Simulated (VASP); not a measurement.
Here is a VASP 6.6.1 calculation.

The input INCAR:

```
SYSTEM = Si5C3
PREC     = Accurate       ! precision mode
ENCUT    = 600            ! plane-wave cutoff, eV
EDIFF    = 1E-6           ! SCF threshold, eV
ISMEAR   = 0              ! smearing method
SIGMA    = 0.1            ! smearing width, eV
LREAL    = .False.        ! projectors in reciprocal space
LASPH    = .True.         ! aspherical terms in the spheres
NELM     = 120            ! most SCF steps
ALGO     = Normal         ! electronic algorithm
ISIF     = 2              ! what is computed and relaxed
LWAVE    = .False.        ! write WAVECAR
LCHARG   = .False.        ! write CHGCAR
GGA      = PE             ! functional
NBANDS   = 26             ! bands
GGA_COMPAT= .False.
```

The input KPOINTS:

```
Automatic mesh
0
Gamma
  6 6 2
  0 0 0
```

POSCAR

```
Si5C3
1.0
    3.1625259097      0.0000000000      0.0000000000
    0.0000000000      3.1625259097      0.0000000000
    0.0000000000      0.0000000000      9.8214022212
Si C
5 3
Direct
    0.5000000000      0.0000000000      0.3906256633
    0.0000000000      0.5000000000      0.1737346060
    0.5000000000      0.0000000000      0.8262653940
    0.0000000000      0.5000000000      0.6093743367
    0.0000000000      0.0000000000      0.0000000000
    0.5000000000      0.5000000000      0.2800153596
    0.5000000000      0.5000000000      0.7199846404
    0.0000000000      0.0000000000      0.5000000000
```

Potentials or basis: VASP PAW PBE potentials, release 64 (Si, C).

The run is started by

```console
$ cat potpaw_PBE.64/Si/POTCAR potpaw_PBE.64/C/POTCAR > POTCAR
$ mpirun -np 1 vasp_std > vasp.out
```

Q: Predict the band gap on the k mesh.

A: Zero (bands 16 and 17 overlap by 2.11 eV).

Q: Predict the largest force.

A: 0.040 eV/Å.

Stress tensor (GPa, compression positive):
```
-0.25  0.00  0.00
 0.00 -0.25  0.00
 0.00  0.00 -0.12
```

Time and hardware: the PBE single point behind this (8 atoms in its input) took 68 s (wall time) on one MPI rank of Intel Xeon (Emerald Rapids). The host was shared with other jobs.
